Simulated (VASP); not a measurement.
System: Si24NO46 (a cell with a defect).

```xyz
71
Lattice="9.9016 0.0000 0.0000 -4.9508 8.5751 0.0000 0.0000 0.0000 10.8859" Properties=species:S:1:pos:R:3 pbc="T T T"
Si   -2.6047    8.5486    1.8140
Si   -2.5665    8.5220    7.2971
Si   -0.1104    4.2932    1.8189
Si    0.0758    4.0357    7.0962
Si    7.3367    0.0583    1.7947
Si    2.3264    8.5726    7.2626
Si    4.7673    4.3072    1.8202
Si    4.7595    4.3092    7.2704
Si    8.6912    2.0679    3.6623
Si    8.7298    2.0174    9.0633
Si    6.2621    6.2889    3.6320
Si    6.2267    6.3143    9.0991
Si    3.6684    2.0815    3.6690
Si    3.7990    2.0099    9.0796
Si    1.3375    6.3708    3.5817
Si    1.3385    6.2116    8.9792
Si    1.3086    2.2342    0.0014
Si    1.2071    2.4310    5.6621
Si   -1.1499    6.5361   10.8647
Si   -1.0955    6.4629    5.3934
Si    6.2788    2.3367   10.8821
Si    6.1657    2.2689    5.4724
Si    3.7583    6.5645    0.0018
Si    3.7985    6.5997    5.4490
O     1.3765    1.0747    1.1290
O     1.5183    1.1326    6.6114
O    -1.0587    5.4161    1.1479
O    -0.8012    5.1645    6.3146
O     6.4058    1.2318    1.1797
O     6.3244    1.1467    6.6335
O     3.8117    5.4578    1.1926
O     3.8347    5.4709    6.6195
O     3.1686    0.6712    3.0250
O     3.3413    0.5936    8.4386
O     0.8314    4.9546    2.9689
O     0.9521    4.8028    8.2575
O     8.2952    0.6506    2.9703
O     8.1673    0.6155    8.4723
O     5.6947    4.9049    3.0088
O     5.7015    4.9347    8.4357
O     2.7683    2.4847   10.2358
O     0.2876    6.9197    4.6855
O     0.2787    6.6824   10.1178
O     7.5566    2.5384    4.7071
O     7.7238    2.6064   10.1970
O     5.2680    6.8209    4.8028
O     5.2343    6.8015   10.2774
O     0.1765    1.9393    4.4845
O     0.2801    1.7561    9.7297
O    -2.1764    6.0233    4.2670
O    -2.2143    6.0597    9.7398
O     5.0778    1.7352    4.3954
O     5.2644    1.8015    9.7341
O     2.7766    6.1245    4.2804
O     2.7773    6.0339    9.7082
O    -1.0665    3.1758    2.4895
O    -1.0255    3.0846    7.8498
O    -3.5419    7.3817    2.4369
O    -3.6043    7.4721    7.9638
O     3.8325    3.1329    2.4365
O     3.8267    3.1497    7.9187
O     1.4312    7.4773    2.4045
O     1.4072    7.3720    7.8435
O     0.8257    3.6253    0.6758
O    -1.5991    7.9340    0.6834
O    -1.6384    7.7351    6.2310
O     5.7207    3.7135    0.6449
O     5.7139    3.6768    6.1260
O     3.2750    7.9883    0.6043
O     3.3081    8.0036    6.0975
N     2.6937    2.8089    4.8798
```

Base run:

```yaml
Program: VASP 6.6.1
Functional: PBEsol
Potentials_or_basis: VASP PAW PBE potentials, release 64 (Si, O, N)
Cutoff: 520 eV
k_mesh: 1 × 1 × 1, shifted
Occupations: fermi-dirac, width 0.05 eV
Spin: collinear spin
```

Its results: band gap on the k mesh 0.83 eV; pressure 0.2 GPa; net moment 1.00 μB per cell; site moments Si -0.00, +0.00, -0.01 (each value once); O +0.00, +0.04, -0.00, +0.02, +0.03 (each value once); N +0.53 μB; largest force 0.080 eV/Å.

The run is repeated on the same cell with these changes: functional from PBEsol to r2SCAN. What comes out?

Band gap on the k mesh 1.87 eV; pressure -2.7 GPa; net moment 1.00 μB per cell; site moments Si -0.00, +0.00, -0.01 (each value once); O +0.00, +0.04, -0.00, +0.02, +0.03 (each value once); N +0.58 μB; largest force 0.364 eV/Å.

Caveats: the PAW data sets were made with another functional, which shifts forces and pressure a little.

A k mesh can miss the band edges.

Wall times with 71 atoms in the input: PBEsol single point, 7.4 min; r2SCAN single point, 19 min. They ran on one NVIDIA H100 GPU, with one MPI rank of AMD EPYC 7R13 (Zen 3). Launch command: `mpirun -np 1 vasp_std > vasp.out`. This isn't a like-for-like benchmark. The hosts and some GPUs were shared with other jobs, which can slow a run.
